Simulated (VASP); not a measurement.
Write the native input for VASP 6.6.1 that does the following.

* Task: single point
* Functional: PBE
* Potentials or basis: VASP PAW PBE potentials, release 64 (Pt, H)
* Cutoff: 520 eV
* k mesh: 9 × 7 × 1
* Occupations: gaussian, width 0.1 eV
* Spin: collinear spin
* Starting moments: [0.0, 0.0, 0.0, 0.0, 1.0] μB
* Dipole correction: yes
* Further INCAR settings: ALGO = Normal; EDIFF = 1e-06; NBANDS = 32

The structure of HPt4 lies in POSCAR:

```
HPt4
1.0
    2.8071640675      0.0000000000      0.0000000000
    0.0000000000      3.9699294961      0.0000000000
    0.0000000000      0.0000000000     21.1553936849
Pt H
4 1
Direct
    0.5000000000      0.5000000000      0.1890770770
    0.0000000000      0.0000000000      0.2554233740
    0.5000000000      0.5000000000      0.3268881911
    0.0000000000      0.0000000000      0.3854994999
    0.5000000000      0.5000000000      0.3793544949
```

The input as run:

INCAR

```
PREC = Accurate
ENCUT = 520
EDIFF = 1E-6
ISMEAR = 0
SIGMA = 0.1
LREAL = F
LASPH = T
NELM = 150
ALGO = Normal
ISIF = 2
LWAVE = F
LCHARG = F
ISPIN = 2
MAGMOM = 0 0 0 0 1
LORBIT = 11
LMAXMIX = 4
LDIPOL = T
IDIPOL = 3
DIPOL = 0.5 0.5 0.307
GGA = PE
NBANDS = 32
```

KPOINTS

```
Automatic mesh
0
Gamma
  9 7 1
```

Potentials or basis: VASP PAW PBE potentials, release 64 (Pt, H).

The run is started by

```bash
$ cat potpaw_PBE.64/Pt/POTCAR potpaw_PBE.64/H/POTCAR > POTCAR
$ mpirun -np 1 vasp_std > vasp.out
```

Results of the run:

The largest force is 27.826 eV/Å, the net moment is 0.00 μB per cell and the valence electrons inside the program's atomic spheres are Pt 8.98, 9.12, 9.86, 9.14; H 1.00.

Caveat: atoms lie so close that the PAW spheres overlap strongly, which falsifies energies and pressures.

Wall time 8.4 min on 1 thread of AMD EPYC 7R13 Processor (Zen 3), on a shared host, peak memory 0.51 GiB.
